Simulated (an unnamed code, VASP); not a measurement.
**K3TaO3: VASP beside the unnamed code**

```
K Ta O
1.0
     9.72432    0.00000    0.00000
    -4.86216    8.42151    0.00000
     0.00000    0.00000    5.24327
K Ta O
6 2 6
Cartesian
  -3.2540 5.6360 1.3108
  3.2164 0.0000 3.9325
  1.6082 2.7855 1.3108
  3.2540 5.6360 3.9325
  -1.6082 2.7855 3.9325
  6.5079 0.0000 1.3108
  0.0000 0.0000 0.0000
  0.0000 0.0000 2.6216
  8.1266 0.0000 3.9325
  0.7989 1.3837 3.9325
  4.0633 7.0378 1.3108
  -0.7989 1.3837 1.3108
  1.5978 0.0000 1.3108
  -4.0633 7.0378 3.9325
```

Alike in both runs: functional PBE; k mesh 2 × 2 × 3; occupations gaussian, width 0.15 eV; no spin polarisation.

The unnamed code relaxed the structure, and its values are those at the end. VASP's run is a single point on that final structure, the one shown.

```csv
,VASP,unnamed code
version,VASP 6.6.1,unnamed code
potentials or method,"VASP PAW PBE potentials, release 64 (K_sv, Ta_sv_GW, O)","scalar-relativistic, plane waves, PAW"
plane-wave cutoff (eV),700,420
valence electrons in the cell,116,116
```

VASP gave:

| Quantity | Value |
| --- | --- |
| gap on the k mesh at the Fermi level (eV) | none |
| pressure (GPa) | 0.3 |
| rms of the force components (eV/Å) | 0.018 |

Problem. Which values does the unnamed code return?

Solution. gap on the k mesh at the Fermi level (eV): none; pressure (GPa): 0.3; rms of the force components (eV/Å): 0.012.

A gap of «none» marks a metal or a gap that the smearing closes. With one functional, cell and mesh, what is left measures potentials, basis and numerics.

The k mesh is coarse, so the values compare programs but aren't converged. Neither program's run includes spin-orbit coupling.

Run times:

- unnamed code: 89 s of wall time on 1 thread of an AMD EPYC 7R43 (Zen 3), started by `dft run input.yaml --threads 1 --pin off --max-ram 2560MiB --backend cpu --events-out ev --progress --plain --runs-dir out`.

Each time is that of a single run on a host shared with other jobs, which can slow it. The unnamed code's time covers its whole relaxation, of 10 steps. The unnamed code was a development build. These times show the scale of the cost.
